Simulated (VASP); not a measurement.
# Sb2PdN4 (I-42m) in VASP: single point with PBEsol

Aim: the single point of Sb2PdN4 with PBEsol.

Everything below comes from runs of VASP 6.6.1. Logs are shortened: lines on timing, memory, paths and dates and some standing lists are left out, and cuts for length are marked.

### 1 The cell of the first run

Symmetry: I-42m, No. 121, tetragonal system. The conventional cell has a = 5.856 Å, b = 5.856 Å, c = 6.441 Å, α = 90.00°, β = 90.00°, γ = 90.00°. Within 3.0 Å of Sb (site symmetry 222) lie 4 N at 2.19 Å and 2 Pd at 2.93 Å. Within 2.6 Å of Pd (site symmetry -42m) lie 4 N at 1.94 Å. Within 2.6 Å of N (site symmetry m) lie 1 Pd at 1.94 Å and 2 Sb at 2.19 Å.

### 2 Single point, PBEsol

INCAR reads:

```
  PREC = Accurate
  ENCUT = 520
  EDIFF = 1E-6
  ISMEAR = -1
  SIGMA = 0.03
  LREAL = F
  LASPH = T
  NELM = 60
  ALGO = Normal
  ISIF = 2
  LWAVE = F
  LCHARG = F
  GGA = PS
  NBANDS = 29
```

KPOINTS reads:

```
Automatic mesh
0
Gamma
  6 6 6
```

POSCAR reads:

```
Sb2PdN4
1.0
   -2.9280631272      2.9280631272      3.2206463720
    2.9280631272     -2.9280631272      3.2206463720
    2.9280631272      2.9280631272     -3.2206463720
Sb Pd N
2 1 4
Direct
    0.5000000000      0.0000000000      0.5000000000
    0.0000000000      0.5000000000      0.5000000000
    0.0000000000      0.0000000000      0.0000000000
    0.6749202824      0.1147660412      0.0000000000
    0.3250797176      0.3250797176      0.4398457588
    0.1147660412      0.6749202824      0.0000000000
    0.8852339588      0.8852339588      0.5601542412
```

Potentials or basis: VASP PAW PBE potentials, release 64 (Sb, Pd, N).

The run is started by

```console
$ cat potpaw_PBE.64/Sb/POTCAR potpaw_PBE.64/Pd/POTCAR potpaw_PBE.64/N/POTCAR > POTCAR
$ mpirun -np 1 vasp_std > vasp.out
```

OUTCAR:

```text
PREC = Accurate
   ENCUT = 520
   EDIFF = 1E-6
   ISMEAR = -1
   LREAL = F
   LASPH = T
   NELM = 60
   ISIF = 2
   GGA = PS

 ion  position               nearest neighbor table
   1  0.500  0.000  0.500-   4 2.19   5 2.19   7 2.19   6 2.19   3 2.93   3 2.93   2 3.22   2 3.22

   2  0.000  0.500  0.500-   5 2.19   6 2.19   7 2.19   4 2.19   3 2.93   3 2.93   1 3.22   1 3.22

   3  0.000  0.000  0.000-   4 1.94   5 1.94   6 1.94   7 1.94   1 2.93   2 2.93   2 2.93   1 2.93

   4  0.675  0.115  0.000-   3 1.94   2 2.19   1 2.19
   5  0.325  0.325  0.440-   3 1.94   2 2.19   1 2.19
   6  0.115  0.675  0.000-   3 1.94   1 2.19   2 2.19
   7  0.885  0.885  0.560-   3 1.94   2 2.19   1 2.19

  LATTYP: Found a body centered tetragonal cell.
 ALAT       =     5.8561262544
 C/A-ratio  =     1.0999238172

  Lattice vectors:

 A1 = (  -2.9280631272,   2.9280631272,   3.2206463720)
 A2 = (   2.9280631272,  -2.9280631272,   3.2206463720)
 A3 = (   2.9280631272,   2.9280631272,  -3.2206463720)

Analysis of symmetry for initial positions (statically):
=====================================================================
 Subroutine PRICEL returns:
 Original cell was already a primitive cell.

 Routine SETGRP: Setting up the symmetry group for a
 body centered tetragonal supercell.

 Subroutine GETGRP returns: Found  8 space group operations
 (whereof  8 operations were pure point group operations)
 out of a pool of 16 trial point group operations.

The static configuration has the point symmetry D_2d.

Analysis of symmetry for dynamics (positions and initial velocities):
=====================================================================
 Subroutine PRICEL returns:
 Original cell was already a primitive cell.

 Routine SETGRP: Setting up the symmetry group for a
 body centered tetragonal supercell.

 Subroutine GETGRP returns: Found  8 space group operations
 (whereof  8 operations were pure point group operations)
 out of a pool of 16 trial point group operations.

The dynamic configuration has the point symmetry D_2d.

 Subroutine INISYM returns: Found  8 space group operations
 (whereof  8 operations are pure point group operations),
 and found     1 'primitive' translations

----------------------------------------------------------------------------------------

[... 103 lines left out ...]
   LREAL  =      F    real-space projection
   EDIFFG = 0.1E-04   stopping-criterion for IOM
   NSW    =      0    number of steps for IOM
   IBRION =     -1    ionic relax: 0-MD 1-quasi-New 2-CG
   NFREE  =      0    steps in history (QN), initial steepest desc. (CG)
   ISIF   =      2    stress and relaxation
   ISYM   =      2    0-nonsym 1-usesym 2-fastsym
   POTIM  = 0.5000    time-step for ionic-motion
   TEBEG  =    0.0;   TEEND  =   0.0 temperature during run
   PSTRESS=    0.0 pullay stress
   NELECT =      40.0000    total number of electrons
   NUPDOWN=      -1.0000    fix difference up-down
   EMIN   =  10.00;   EMAX   =-10.00  energy-range for DOS
   EFERMI =   0.00;   METHOD = LEGACY
   ISMEAR =    -1;   SIGMA  =   0.03  broadening in eV -4-tet -1-fermi 0-gaus
   EFERMI_NEDOS =   21; number of points for ismear=-14 and -15
   IALGO  =     38    algorithm
   IMIX   =      4    mixing-type and parameters
     AMIX     =   0.40;   BMIX     =  1.00
     AMIX_MAG =   1.60;   BMIX_MAG =  1.00
  volume/ion in A,a.u.               =      15.78       106.48
  Fermi-wavevector in a.u.,A,eV,Ry     =   1.166918  2.205155 18.527008  1.361697
  Thomas-Fermi vector in A             =   2.303425
   LORBIT       =      0    0 simple, 1 ext, 2 COOP (PROOUT), +10 PAW based schemes
   GGA     = PS    functional components
   LHFCALC =     F    Hartree Fock is set to
   AEXX    =    0.0000 exact exchange contribution
   IVDW    =     0    specifies the selected vdW correction
   LEPSILON=     F    determine dielectric tensor
   LRPA    =     F    only Hartree local field effects (RPA)
 non-spin polarized calculation
  energy-cutoff  :      520.00
  volume of cell :      110.45
 maximum number of plane-waves:      3000
   NGX = 19   NGY = 19   NGZ = 19

 number of electron      39.9999998 magnetization

 Free energy of the ion-electron system (eV)
  ---------------------------------------------------
  ext. energy  EPLUGINS =         0.00000000
  ---------------------------------------------------
  free energy    TOTEN  =       -40.85946830 eV

  energy without entropy =      -40.84635679  energy(sigma->0) =      -40.85291254

 E-fermi :   5.8152     XC(G=0): -10.4417

 val. band max:        5.8069745322   @ k =   0.3333   0.0000  -0.0000
 cond. band min:       5.8167046382   @ k =  -0.1667  -0.3333   0.1667
 fundamental gap:      0.0097301060
 Fermi energy:         5.8151971806

 k-point     1 :       0.0000    0.0000    0.0000
  band No.  band energies     occupation
      1     -10.5133      2.00000
      2      -8.0882      2.00000
      3      -8.0882      2.00000
      4      -7.9726      2.00000
      5      -4.3515      2.00000
      6      -0.5919      2.00000
[... 757 lines left out ...]
     28      12.3991      0.00000
     29      12.6005      0.00000

 [... further k-points ...]

------------------------ aborting loop because EDIFF is reached ----------------------------------------

  FORCE on cell =-STRESS in cart. coord.  units (eV):
  Direction    XX          YY          ZZ          XY          YZ          ZX
  --------------------------------------------------------------------------------------
  -------------------------------------------------------------------------------------
  Total        0.0141979      0.0141979     -0.0953451      0.0000000     -0.0000000      0.0000000
  in kB        0.2059540      0.2059540     -1.3830732      0.0000000     -0.0000000      0.0000000
  external PRESSURE =      -0.3237217 kB  Pullay stress =       0.0000000 kB

 VOLUME and BASIS-vectors are now :
 -----------------------------------------------------------------------------
  energy-cutoff  :      520.00
  volume of cell :      110.45
      direct lattice vectors                 reciprocal lattice vectors
    -2.928063127  2.928063127  3.220646372     0.000000000  0.170761346  0.155248339
     2.928063127 -2.928063127  3.220646372     0.170761346  0.000000000  0.155248339
     2.928063127  2.928063127 -3.220646372     0.170761346  0.170761346  0.000000000

 POSITION                                       TOTAL-FORCE (eV/Angst)
 -----------------------------------------------------------------------------------
      0.00000      2.92806      0.00000        -0.000000     -0.000000      0.000000
      2.92806      0.00000      0.00000        -0.000000      0.000000      0.000000
      0.00000      0.00000      0.00000        -0.000000      0.000000      0.000000
     -1.64017      1.64017      2.54330         0.001111     -0.001111     -0.010808
      1.28790      1.28790      0.67735         0.001111      0.001111      0.010808
      1.64017     -1.64017      2.54330        -0.001111      0.001111     -0.010808
      1.64017      1.64017      3.89799        -0.001111     -0.001111      0.010808
 -----------------------------------------------------------------------------------
    total drift:                               -0.000000     -0.000000      0.000001

  FREE ENERGIE OF THE ION-ELECTRON SYSTEM (eV)
  ---------------------------------------------------
  free  energy   TOTEN  =       -40.8594683002 eV

  energy  without entropy=      -40.8463567877  energy(sigma->0) =      -40.85291254
```

OSZICAR:

```text
N       E                     dE             d eps       ncg     rms          rms(c)
DAV:   1     0.253027887196E+03    0.25303E+03   -0.17597E+04  1740   0.122E+03
DAV:   2    -0.238091690924E+02   -0.27684E+03   -0.26766E+03  2172   0.268E+02
DAV:   3    -0.481273610108E+02   -0.24318E+02   -0.23695E+02  2115   0.848E+01
DAV:   4    -0.486726242607E+02   -0.54526E+00   -0.54279E+00  2084   0.140E+01
DAV:   5    -0.486828207513E+02   -0.10196E-01   -0.10192E-01  2123   0.185E+00    0.296E+01
DAV:   6    -0.471764353676E+02    0.15064E+01   -0.13204E+02  1920   0.706E+01    0.365E+01
DAV:   7    -0.411097826525E+02    0.60667E+01   -0.18189E+01  1870   0.437E+01    0.832E+00
DAV:   8    -0.409259750876E+02    0.18381E+00   -0.47239E+00  1983   0.144E+01    0.441E+00
DAV:   9    -0.408720531772E+02    0.53922E-01   -0.71174E-01  1945   0.792E+00    0.139E+00
DAV:  10    -0.408605766632E+02    0.11477E-01   -0.73675E-02  2010   0.257E+00    0.514E-01
DAV:  11    -0.408597043121E+02    0.87235E-03   -0.46129E-03  2148   0.394E-01    0.333E-01
DAV:  12    -0.408595147114E+02    0.18960E-03   -0.18559E-03  2023   0.253E-01    0.819E-02
DAV:  13    -0.408594483639E+02    0.66348E-04   -0.28689E-04  2161   0.134E-01    0.289E-02
DAV:  14    -0.408594658764E+02   -0.17512E-04   -0.40227E-05  2160   0.342E-02    0.670E-03
DAV:  15    -0.408594679547E+02   -0.20783E-05   -0.53051E-06  2019   0.141E-02    0.629E-03
DAV:  16    -0.408594683002E+02   -0.34553E-06   -0.50863E-07  1222   0.387E-03
   1 F= -.40859468E+02 E0= -.40852913E+02  d E =-.131115E-01
```

stdout:

```text
POSCAR found type information on POSCAR SbPdN
 POSCAR found :  3 types and       7 ions
 scaLAPACK will be used
 -----------------------------------------------------------------------------
|                                                                             |
|                                                                             |
|     You enforced a specific xc type in the INCAR file but a different       |
|     I HOPE YOU KNOW WHAT YOU ARE DOING!                                     |
|                                                                             |
 -----------------------------------------------------------------------------

 LDA part: xc-table for (Slater+PW92), standard interpolation
 POSCAR, INCAR and KPOINTS ok, starting setup
 FFT: planning ... GRIDC
 FFT: planning ... GRID_SOFT
 FFT: planning ... GRID
 WAVECAR not read
 entering main loop
```

It took 3.9 min on 1 thread of AMD EPYC, shared host; peak memory 0.26 GiB.

What came out:

| Item | Value |
| --- | --- |
| Free energy | -40.8595 eV |
| Pressure | 0.0 GPa |
| Largest force | 0.011 eV/Å |
| Band gap on the k mesh | zero (bands 20 and 21 overlap by 0.64 eV) |

Forces in eV/Å, atoms in the order of the input:
```
Sb   0.000  0.000  0.000
Sb   0.000  0.000  0.000
Pd   0.000  0.000  0.000
N    0.001 -0.001 -0.011
N    0.001  0.001  0.011
N   -0.001  0.001 -0.011
N   -0.001 -0.001  0.011
```

Stress tensor (GPa, compression positive):
```
 0.02  0.00  0.00
 0.00  0.02  0.00
 0.00  0.00 -0.14
```

Caveat: the PAW data sets were made with another functional, which shifts forces and pressure a little; spin-orbit coupling is left out, which moves the levels of the heavy elements.
